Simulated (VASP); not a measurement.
SmTa3Cl2, 6 atoms in the cell. Symmetry: P4mm, No. 99, tetragonal system. The conventional cell has a = 4.459 Å, b = 4.459 Å, c = 6.991 Å, α = 90.00°, β = 90.00°, γ = 90.00°. Sm (site symmetry 4mm) has 4 Cl at 2.90 Å and 8 Ta at 3.36 to 3.45 Å within 3.8 Å. Within 3.5 Å of Ta (site symmetry 4mm) lie 4 Ta at 2.67 Å and 4 Sm at 3.36 Å. Ta (site symmetry 2mm) has 1 Cl at 2.51 Å and 6 Ta at 2.67 to 3.15 Å within 3.3 Å. Cl (site symmetry 2mm) has 1 Ta at 2.51 Å and 2 Sm at 2.90 Å and 4 Cl at 3.15 Å within 3.3 Å. The cell was generated, and may not be a known phase.

```yaml
Program: VASP 6.6.1
Task: single point
Functional: PBE
Potentials_or_basis: VASP PAW PBE potentials, release 64 (Sm_3, Ta_pv, Cl), 4f in core
Cutoff: 500 eV
k_mesh: 8 × 8 × 6
Occupations: gaussian, width 0.1 eV
Spin: no spin polarisation
Dipole_correction: no
Further_INCAR_settings: ALGO = Normal; EDIFF = 1e-06; NBANDS = 38
```

Potentials or basis: VASP PAW PBE potentials, release 64 (Sm_3, Ta_pv, Cl), 4f in core.

Run with:

```sh
$ cat potpaw_PBE.64/Sm_3/POTCAR potpaw_PBE.64/Ta_pv/POTCAR potpaw_PBE.64/Cl/POTCAR > POTCAR
$ mpirun -np 1 vasp_std > vasp.out
```

Hardware: 1 thread of Intel(R) Xeon(R) Platinum 8488C (Sapphire Rapids) (shared host).

Q: How long does it take, and how much memory?

A: Run time: 3.5 min on 1 thread of Intel(R) Xeon(R) Platinum 8488C (Sapphire Rapids) (shared host), peak memory 0.42 GiB. Counts: scf iterations 15, k points 60.
